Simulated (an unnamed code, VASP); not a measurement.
Two plane-wave programs on GaN

```
Ga N
1.0
     0.00000    2.22760    2.22760
     2.22760    0.00000    2.22760
     2.22760    2.22760    0.00000
Ga N
1 1
Cartesian
  0.0000 0.0000 0.0000
  1.1138 1.1138 1.1138
```

Alike in both runs: task single point; functional LDA; k mesh 10 × 10 × 10; occupations gaussian, width 0.02 eV; no spin polarisation.

|  | VASP | unnamed code |
| --- | --- | --- |
| version | VASP 6.6.1 | unnamed code |
| potentials or method | VASP PAW LDA potentials, release 64 (Ga_d, N), cutoff 600 eV | scalar-relativistic, plane waves, PAW |
| valence electrons in the cell | 18 | 18 |

```tsv
	VASP	unnamed code	unnamed code less VASP
gap on the k mesh at the Fermi level (eV)	1.97	1.96	-0.012
least direct gap on the mesh (eV)	1.97	1.96	-0.012
pressure (GPa)	1.0	0.0	-1.04
```

LDA's correlation is that of Perdew and Zunger in VASP and of Perdew and Wang (1992) in the unnamed code.

Run times:

|  | VASP | unnamed code |
| --- | --- | --- |
| wall time | not given | 0.59 s |
| run on | 1 core | 4 threads |
| processor | Intel Xeon Platinum 8375C (Ice Lake) | Intel Xeon Platinum 8488C (Sapphire Rapids) |
| launch command | `mpirun -np 1 vasp_std > vasp.out` | `dft run input.yaml --threads 4 --pin off --max-ram 10240MiB --backend cpu --events-out ev --progress --plain --runs-dir out` |

Each run was timed once on a shared host, so it is rough. A run may also have computed things that aren't shown. The unnamed code was a development build.
